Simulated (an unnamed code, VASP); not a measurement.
**VMo2Se4: VASP beside the unnamed code**

File POSCAR:

```
VMo2Se4
1.0
    0.0000000000      3.3630230000      0.0000000000
    6.1825170000      0.0000000000      0.0000000000
   -2.7834010000      1.6815120000     -6.0562270000
Se V Mo
4 1 2
Direct
    0.3675000000      0.9726000000      0.2650000000
    0.6325000000      0.0274000000      0.7350000000
    0.8938000000      0.4493000000      0.2124000000
    0.1062000000      0.5507000000      0.7876000000
    0.0000000000      0.0000000000      0.0000000000
    0.2561000000      0.6904000000      0.4878000000
    0.7439000000      0.3096000000      0.5122000000
```

File INCAR.step1:

```
SYSTEM = VMo2Se4
  ALGO = Normal
  EDIFF = 1E-4
  ENCUT = 520
  GGA = PE
  ISMEAR = -1
  LASPH = .True.
  LCHARG = .False.
  LREAL = .False.
  LWAVE = .True.
  NBANDS = 42
  NELM = 100
  PREC = Accurate
  SIGMA = 0.1
```

Contents of INCAR.step2:

```
SYSTEM = VMo2Se4
  ALGO = Normal
  EDIFF = 1E-7
  ENCUT = 520
  ISIF = 2
  ISMEAR = -1
  ISTART = 1
  LASPH = .True.
  LCHARG = .False.
  LMIXTAU = .True.
  LREAL = .False.
  LWAVE = .False.
  METAGGA = R2SCAN
  NBANDS = 42
  NELM = 100
  PREC = Accurate
  SIGMA = 0.1
```

Contents of KPOINTS:

```
k-points
0
Gamma
  6 3 6
  0 0 0
```

Input for the unnamed code:

```yaml
crystal:
  lattice:
    - [0.0, 3.363023, 0.0]
    - [6.182517, 0.0, 0.0]
    - [-2.783401, 1.681512, -6.056227]
  atoms:
    - { symbol: Se, position: [0.3675, 0.9726, 0.265] }
    - { symbol: Se, position: [0.6325, 0.0274, 0.735] }
    - { symbol: V, position: [0.0, 0.0, 0.0] }
    - { symbol: Se, position: [0.8938, 0.4493, 0.2124] }
    - { symbol: Se, position: [0.1062, 0.5507, 0.7876] }
    - { symbol: Mo, position: [0.2561, 0.6904, 0.4878] }
    - { symbol: Mo, position: [0.7439, 0.3096, 0.5122] }
  symmetry: { tolerance: 0.0003 }
kpoints:
  mp_grid: { grid: [6, 3, 6], shift: [0, 0, 0] }
magnetization:
  spin_polarized: false
scf:
  occupations: { method: fermi_dirac }
hamiltonian:
  pseudopotentials: { kind: paw }
  xc: r2scan
basis:
  ecutwfc: 500
output:
  forces: true
  stress: true
  eigenvalues: true
  write_density: true
  write_potential: true
  elf: true
  volumetric_format: npy
```

Alike in both runs: task single point; functional r2SCAN; k mesh 6 × 3 × 6; no spin polarisation.

|  | VASP | unnamed code |
| --- | --- | --- |
| version | VASP 6.6.1 | unnamed code |
| potentials or method | VASP PAW PBE potentials, release 64 (Se, V_sv, Mo_sv) | PAW plane waves |
| plane-wave cutoff (eV) | 520 | 500 |
| occupations | fermi-dirac, width 0.1 eV | fermi-dirac |
| valence electrons in the cell | 65 | 105 |

```csv
,VASP,unnamed code,unnamed code less VASP
gap on the k mesh at the Fermi level (eV),none,none,-
pressure (GPa),2.3,2.0,-0.31
rms of the force components (eV/Å),0.378,0.376,-0.0028
```

VASP's potentials were made for PBE, not for r2SCAN. A gap of «none» marks a metal or a gap that the smearing closes. VASP's potentials hold 65 valence electrons a cell and the unnamed code's 105, so a difference there can come from the potentials and not from the codes.

The k mesh is coarse, so the values compare programs but aren't converged.

Time and hardware:

|  | VASP | unnamed code |
| --- | --- | --- |
| wall time | not given | 43 s |
| run on | 1 core | 1 thread |
| processor | AMD EPYC 9R45 (Zen 5) | Arm Neoverse V2 |
| launch command | `mpirun -np 1 vasp_std > vasp.out` | `dft run input.yaml --threads 1 --pin off --max-ram 2560MiB --backend cpu --events-out ev --progress --plain --runs-dir out` |

Each run was timed once on a shared host, so it is rough. A time includes anything else that the run computed. The unnamed code was a development build. These times show the scale of the cost.
